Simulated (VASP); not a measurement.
# ZrTiS3 (P4mm) in VASP: notebook, part 2 of 2

VASP 6.6.1. Earlier steps stand in the parts before.

### Step 3. Single point, PBE, collinear spin

This run uses another cell than the first one, of 22.23 Å³/atom.

INCAR reads:

```
PREC     = Accurate       # precision mode
ENCUT    = 500            # plane-wave cutoff, eV
EDIFF    = 1E-6           # SCF threshold, eV
ISMEAR   = 0              # smearing method
SIGMA    = 0.1            # smearing width, eV
LREAL    = F              # projectors in reciprocal space
LASPH    = T              # aspherical terms in the spheres
NELM     = 200            # most SCF steps
ALGO     = Normal         # electronic algorithm
ISIF     = 2              # what is computed and relaxed
LWAVE    = F              # write WAVECAR
LCHARG   = F              # write CHGCAR
ISPIN    = 2              # spin polarisation
MAGMOM   = 0 1 0 0 0      # initial moments
LORBIT   = 11             # projections on sites
LMAXMIX  = 4              # l up to which the mixer works
GGA      = PE             # functional
NBANDS   = 33             # bands
GGA_COMPAT= F
```

KPOINTS reads:

```
regular mesh
0
Gamma
  4 4 4
```

POSCAR reads:

```
ZrTiS3
1.0
    4.3066414604      0.0000000000      0.0000000000
    0.0000000000      4.3066414604      0.0000000000
    0.0000000000      0.0000000000      5.9937714059
Zr Ti S
1 1 3
Direct
    0.5000000000      0.5000000000      0.5964985812
    0.0000000000      0.0000000000      0.0175702904
    0.5000000000      0.0000000000      0.8364254544
    0.0000000000      0.5000000000      0.8364254544
    0.0000000000      0.0000000000      0.4030801996
```

Potentials or basis: VASP PAW PBE potentials, release 64 (Zr_sv, Ti_sv, S).

Command:

```
cat potpaw_PBE.64/Zr_sv/POTCAR potpaw_PBE.64/Ti_sv/POTCAR potpaw_PBE.64/S/POTCAR > POTCAR
mpirun -np 1 vasp_std > vasp.out
```

OUTCAR:

```text
PREC = Accurate
   ENCUT = 500
   EDIFF = 1E-6
   ISMEAR = 0
   LREAL = F
   LASPH = T
   NELM = 200
   ISIF = 2
   ISPIN = 2
   LORBIT = 11
   GGA = PE

 ion  position               nearest neighbor table
   1  0.500  0.500  0.596-   3 2.59   4 2.59   3 2.59   4 2.59   5 3.26   5 3.26   5 3.26   5 3.26

   2  0.000  0.000  0.018-   5 2.31   4 2.41   3 2.41   4 2.41   3 2.41
   3  0.500  0.000  0.836-   2 2.41   2 2.41   1 2.59   1 2.59
   4  0.000  0.500  0.836-   2 2.41   2 2.41   1 2.59   1 2.59
   5  0.000  0.000  0.403-   2 2.31   1 3.26   1 3.26   1 3.26   1 3.26

  LATTYP: Found a simple tetragonal cell.
 ALAT       =     4.3066414604
 C/A-ratio  =     1.3917507322

  Lattice vectors:

 A1 = (   4.3066414604,   0.0000000000,   0.0000000000)
 A2 = (   0.0000000000,   4.3066414604,   0.0000000000)
 A3 = (   0.0000000000,   0.0000000000,   5.9937714059)

Analysis of symmetry for initial positions (statically):
=====================================================================
[... 1499 lines left out ...]
  -------------------------------------------------------------------------------------
  Total       -0.8250304     -0.8250304     -0.4441522      0.0000000      0.0000000      0.0000000
  in kB      -11.8905771    -11.8905771     -6.4012499      0.0000000      0.0000000      0.0000000
  external PRESSURE =     -10.0608013 kB  Pullay stress =       0.0000000 kB

 VOLUME and BASIS-vectors are now :
 -----------------------------------------------------------------------------
  energy-cutoff  :      500.00
  volume of cell :      111.17
      direct lattice vectors                 reciprocal lattice vectors
     4.306641460  0.000000000  0.000000000     0.232199501  0.000000000  0.000000000
     0.000000000  4.306641460  0.000000000     0.000000000  0.232199501  0.000000000
     0.000000000  0.000000000  5.993771406     0.000000000  0.000000000  0.166839863

 POSITION                                       TOTAL-FORCE (eV/Angst)
 -----------------------------------------------------------------------------------
      2.15332      2.15332      3.57528         0.000000      0.000000     -0.010882
      0.00000      0.00000      0.10531         0.000000     -0.000000      0.269306
      2.15332      0.00000      5.01334         0.000000     -0.000000     -0.106389
      0.00000      2.15332      5.01334        -0.000000     -0.000000     -0.106389
      0.00000      0.00000      2.41597         0.000000     -0.000000     -0.045646
 -----------------------------------------------------------------------------------
    total drift:                                0.000000      0.000000     -0.000577

  FREE ENERGIE OF THE ION-ELECTRON SYSTEM (eV)
  ---------------------------------------------------
  free  energy   TOTEN  =       -33.5397375943 eV

  energy  without entropy=      -33.5063191361  energy(sigma->0) =      -33.52302837

 total charge

# of ion       s       p       d       tot
------------------------------------------
    1        2.134   5.948   1.568   9.650
    2        2.187   6.129   1.953  10.269
    3        1.331   2.459   0.000   3.790
    4        1.331   2.459   0.000   3.790
    5        1.338   2.361   0.000   3.699
--------------------------------------------------
tot          8.321  19.356   3.521  31.198

 magnetization (x)

# of ion       s       p       d       tot
------------------------------------------
    1        0.005  -0.000  -0.028  -0.023
    2        0.005   0.005   0.574   0.585
    3       -0.002  -0.014   0.000  -0.015
    4       -0.002  -0.014   0.000  -0.015
    5       -0.001  -0.017   0.000  -0.018
--------------------------------------------------
tot          0.007  -0.040   0.547   0.514
```

OSZICAR:

```text
N       E                     dE             d eps       ncg     rms          rms(c)
DAV:   1     0.399686775311E+03    0.39969E+03   -0.18522E+04  2376   0.119E+03
DAV:   2     0.560029775457E+01   -0.39409E+03   -0.37464E+03  2548   0.346E+02
[... 18 lines left out ...]
DAV:  21    -0.335399088578E+02   -0.77739E-04   -0.30680E-04  2618   0.116E-01    0.577E-02
DAV:  22    -0.335397107828E+02    0.19807E-03   -0.12519E-03  2582   0.136E-01    0.279E-02
DAV:  23    -0.335397369046E+02   -0.26122E-04   -0.21984E-04  2897   0.515E-02    0.197E-02
DAV:  24    -0.335397372606E+02   -0.35606E-06   -0.60279E-05  2466   0.401E-02    0.605E-03
DAV:  25    -0.335397378044E+02   -0.54374E-06   -0.10549E-05  2983   0.117E-02    0.438E-03
DAV:  26    -0.335397375943E+02    0.21010E-06   -0.40157E-06  2451   0.888E-03
   1 F= -.33539738E+02 E0= -.33523028E+02  d E =-.334185E-01  mag=     0.6614
```

Run time: 3.3 min. Hardware: 1 thread of Oxide Virtual Turin-like, shared host; peak memory 0.26 GiB.

What came out:

```yaml
Free_energy: -33.5397 eV
Pressure: -1.0 GPa
Largest_force: 0.269 eV/Å
Net_moment: 0.66 μB per cell
Site_moments: Zr -0.02; Ti +0.58; S -0.01, -0.02 (each value once) μB
Valence_electrons_inside_the_program's_atomic_spheres: Zr 9.65; Ti 10.27; S 3.79, 3.70 (each value once)
```

Forces in eV/Å, atoms in the order of the input:
```
Zr   0.000  0.000 -0.011
Ti   0.000  0.000  0.269
S    0.000  0.000 -0.106
S    0.000  0.000 -0.106
S    0.000  0.000 -0.046
```

Caveat: the k points lie up to 0.36 Å⁻¹ apart; a moment this small can come from the mesh or the smearing.

### Step 4. Relaxation of cell and atoms, PBE, collinear spin

Edit INCAR of step 3 so:

```diff
@@ -2,3 +2,3 @@
 ENCUT    = 500            # plane-wave cutoff, eV
-EDIFF    = 1E-6           # SCF threshold, eV
+EDIFF    = 1E-7           # SCF threshold, eV
 ISMEAR   = 0              # smearing method
@@ -9,3 +9,3 @@
 ALGO     = Normal         # electronic algorithm
-ISIF     = 2              # what is computed and relaxed
+ISIF     = 3              # what is computed and relaxed
 LWAVE    = F              # write WAVECAR
@@ -17,3 +17,6 @@
 GGA      = PE             # functional
-NBANDS   = 33             # bands
-GGA_COMPAT= F
+IBRION   = 2              # ionic algorithm
+NSW      = 90             # ionic steps
+EDIFFG   = -0.04          # ionic threshold
+GGA_COMPAT= F            
+NELMIN   = 4
```

KPOINTS reads:

```
Automatic mesh
0
Gamma
  4 4 4
```

POSCAR reads:

```
ZrTiS3
1.0
    4.2669998700      0.0000000000      0.0000000000
    0.0000000000      4.2669998700      0.0000000000
    0.0000000000      0.0000000000      5.2441861100
Zr Ti S
1 1 3
Direct
    0.5000000000      0.5000000000      0.5708000100
    0.0000000000      0.0000000000      0.0000000000
    0.5000000000      0.0000000000      0.8805999800
    0.0000000000      0.5000000000      0.8805999800
    0.0000000000      0.0000000000      0.3580000100
```

Potentials or basis: VASP PAW PBE potentials, release 64 (Zr_sv, Ti_sv, S).

Command:

```
cat potpaw_PBE.64/Zr_sv/POTCAR potpaw_PBE.64/Ti_sv/POTCAR potpaw_PBE.64/S/POTCAR > POTCAR
mpirun -np 1 vasp_std > vasp.out
```

OUTCAR:

```text
PREC = Accurate
   ENCUT = 500
   EDIFF = 1E-7
   ISMEAR = 0
   LREAL = F
   LASPH = T
   NELM = 200
   ISIF = 3
   ISPIN = 2
   LORBIT = 11
   GGA = PE
   IBRION = 2
   NSW = 90
   EDIFFG = -0.04
   NELMIN = 4

 ion  position               nearest neighbor table
   1  0.500  0.500  0.571-   3 2.68   4 2.68   3 2.68   4 2.68   5 3.22   5 3.22   5 3.22   5 3.22

   2  0.000  0.000  0.000-   5 1.88   4 2.22   3 2.22   4 2.22   3 2.22
   3  0.500  0.000  0.881-   2 2.22   2 2.22   1 2.68   1 2.68
   4  0.000  0.500  0.881-   2 2.22   2 2.22   1 2.68   1 2.68
   5  0.000  0.000  0.358-   2 1.88   1 3.22   1 3.22   1 3.22   1 3.22

  LATTYP: Found a simple tetragonal cell.
 ALAT       =     4.2669998700
 C/A-ratio  =     1.2290101406

  Lattice vectors:

 A1 = (   4.2669998700,   0.0000000000,   0.0000000000)
[... 2500 lines left out ...]

 number of electron      42.0000003 magnetization       1.8811181

 Free energy of the ion-electron system (eV)
  ---------------------------------------------------
  ext. energy  EPLUGINS =         0.00000000
  ---------------------------------------------------
  free energy    TOTEN  =       -33.59042871 eV

  energy without entropy =      -33.56829400  energy(sigma->0) =      -33.57936135

 E-fermi :   6.5404     XC(G=0):  -9.6174

 val. band max:        6.5313747933   @ k =   0.5000   0.0000   0.5000
 cond. band min:       6.5467717140   @ k =   0.5000   0.5000   0.5000
 fundamental gap:      0.0153969207
 Fermi energy:         6.5404447993
[... 1079 lines left out ...]
  FREE ENERGIE OF THE ION-ELECTRON SYSTEM (eV)
  ---------------------------------------------------
  free  energy   TOTEN  =       -33.5904287079 eV

  energy  without entropy=      -33.5682939966  energy(sigma->0) =      -33.57936135

 reached required accuracy - stopping structural energy minimisation

 total charge

# of ion       s       p       d       tot
------------------------------------------
    1        2.136   5.948   1.574   9.657
    2        2.186   6.129   1.974  10.288
    3        1.332   2.463   0.000   3.794
    4        1.332   2.463   0.000   3.794
    5        1.338   2.369   0.000   3.707
--------------------------------------------------
tot          8.322  19.371   3.547  31.241

 magnetization (x)

# of ion       s       p       d       tot
------------------------------------------
    1        0.020   0.004   0.576   0.600
    2        0.014   0.007   0.822   0.843
    3       -0.005  -0.041   0.000  -0.046
    4       -0.005  -0.041   0.000  -0.046
    5        0.000  -0.037   0.000  -0.037
--------------------------------------------------
tot          0.026  -0.109   1.399   1.315
```

OSZICAR:

```text
N       E                     dE             d eps       ncg     rms          rms(c)
DAV:   1     0.430315422533E+03    0.43032E+03   -0.19956E+04  1872   0.154E+03
DAV:   2     0.165584730865E+02   -0.41376E+03   -0.40624E+03  2030   0.429E+02
[... 529 lines left out ...]
DAV:   6    -0.335904237875E+02    0.72864E-06   -0.23493E-05  2688   0.351E-02    0.202E-02
DAV:   7    -0.335904265366E+02   -0.27491E-05   -0.15306E-05  2976   0.244E-02    0.888E-03
DAV:   8    -0.335904277845E+02   -0.12479E-05   -0.23664E-06  2734   0.901E-03    0.546E-03
DAV:   9    -0.335904282096E+02   -0.42507E-06   -0.63202E-07  2642   0.535E-03    0.327E-03
DAV:  10    -0.335904286325E+02   -0.42290E-06   -0.25016E-07  1732   0.325E-03    0.110E-03
DAV:  11    -0.335904287079E+02   -0.75402E-07   -0.55613E-08  1060   0.186E-03
  35 F= -.33590429E+02 E0= -.33579361E+02  d E =-.542034E-03  mag=     1.8811
```

It took 53 min on 1 thread of Oxide Virtual Turin-like, shared host; peak memory 0.24 GiB.

Results:

```yaml
Free_energy: -33.5904 eV
Relaxed_volume: 22.08 Å³/atom
Relaxed_cell: a = 4.289 Å, b = 4.289 Å, c = 6.002 Å, α = 90.00°, β = 90.00°, γ = 90.00°
Space_group_after_relaxing_to_0.1_Å: P4mm (No. 99)
Energy_gained_by_relaxing: 505.6 meV/atom
Ionic_steps: 35
Pressure_after_relaxing: 0.1 GPa
Largest_force_after_relaxing: 0.033 eV/Å
Net_moment: 1.88 μB per cell
Site_moments: Zr +0.60; Ti +0.84; S -0.05, -0.04 (each value once) μB
Valence_electrons_inside_the_program's_atomic_spheres: Zr 9.66; Ti 10.29; S 3.79, 3.71 (each value once)
```

Forces in eV/Å, atoms in the order of the input:
```
Zr   0.000  0.000  0.023
Ti   0.000  0.000 -0.018
S    0.000  0.000 -0.019
S    0.000  0.000 -0.019
S    0.000  0.000  0.033
```

The path:
```tsv
step	energy change (eV)	largest force (eV/Å)	pressure (GPa)	volume (Å³)
1	0.0000	10.6341	20.46	95.48
2	-0.6810	2.1998	-7.63	132.98
3	-0.9371	2.0934	-6.79	127.65
4	-1.2006	1.9842	-5.72	122.74
5	-1.8542	1.6535	0.45	108.58
6	-1.8027	1.5195	5.58	102.67
7	-1.8782	1.6093	1.86	106.71
8	-1.8796	1.5969	2.33	106.12
9	-2.2458	1.2656	-1.89	111.77
10	-2.2852	1.0902	-3.31	114.58
11	-2.3674	0.3207	1.59	109.40
12	-2.3770	0.2237	0.29	110.62
13	-2.3881	0.1745	0.31	110.93
14	-2.3891	0.3042	0.33	111.07
15	-2.3990	0.3362	0.05	111.98
16	-2.4214	0.3874	-0.76	114.72
17	-2.4162	0.1504	-2.14	120.11
18	-2.4299	0.3170	-1.23	116.62
19	-2.4359	0.2721	-1.04	116.59
20	-2.4471	0.3174	-0.47	116.50
21	-2.4288	0.8292	0.70	116.23
22	-2.4478	0.3691	-0.24	116.46
23	-2.4535	0.3779	-0.20	116.26
24	-2.4673	0.3990	-0.07	115.63
25	-2.4790	0.4272	0.21	114.30
26	-2.4886	0.3249	-0.06	114.20
27	-2.5030	0.3102	-0.76	113.89
28	-2.5132	0.3025	-0.26	112.66
29	-2.5200	0.2735	0.68	110.48
30	-2.5262	0.0950	0.24	110.34
31	-2.5266	0.0506	0.09	110.29
32	-2.5271	0.0419	-0.01	110.45
33	-2.5273	0.0648	-0.10	110.60
34	-2.5276	0.0434	-0.01	110.51
35	-2.5278	0.0334	0.10	110.40
```

Final structure:
```yaml
crystal:
  lattice:
    - [4.28898, 0.00000, 0.00000]
    - [0.00000, 4.28898, 0.00000]
    - [0.00000, 0.00000, 6.00159]
  atoms:
    - { symbol: Zr, position: [0.50000, 0.50000, 0.59423] }
    - { symbol: Ti, position: [0.00000, 0.00000, 0.01891] }
    - { symbol: S, position: [0.50000, 0.00000, 0.83643] }
    - { symbol: S, position: [0.00000, 0.50000, 0.83643] }
    - { symbol: S, position: [0.00000, 0.00000, 0.40400] }
```

Caveat: the k points lie up to 0.37 Å⁻¹ apart in the final cell; the volume moved by over 15 % at a fixed basis, so the end points are rough.

### Step 5. Overview

```tsv
task	cell	gap on the mesh (eV)	pressure (GPa)	moment (μB)	largest force (eV/Å)
single point	a = 4.267, b = 4.267, c = 5.244 Å, 5 atoms, atomic positions A	none	20.5	1.24	10.63
single point	a = 4.307, b = 4.307, c = 5.994 Å, 5 atoms, atomic positions B	none	-1.0	0.66	0.27
relaxation of cell and atoms	relaxed from a = 4.267, b = 4.267, c = 5.244 Å, 5 atoms, atomic positions A	none	0.1	1.88	0.03
```

Alike in all rows: level PBE; potentials or basis VASP PAW PBE potentials, release 64 (Zr_sv, Ti_sv, S); spin collinear; k mesh 4 × 4 × 4; cutoff (eV) 500; smearing gaussian 0.1 eV.

Caveats: all runs use coarse meshes; forces of over 1 eV/Å act on the atoms, so gaps and moduli don't describe the material at rest (at least some runs); a moment this small can come from the mesh or the smearing (at least some runs); the volume moved by over 15 % at a fixed basis, so the end points are rough (at least some runs).

Absolute energies hang on the potentials; compare differences alone.

The gap in the log of VASP goes by the Fermi energy; the results here count the filled bands.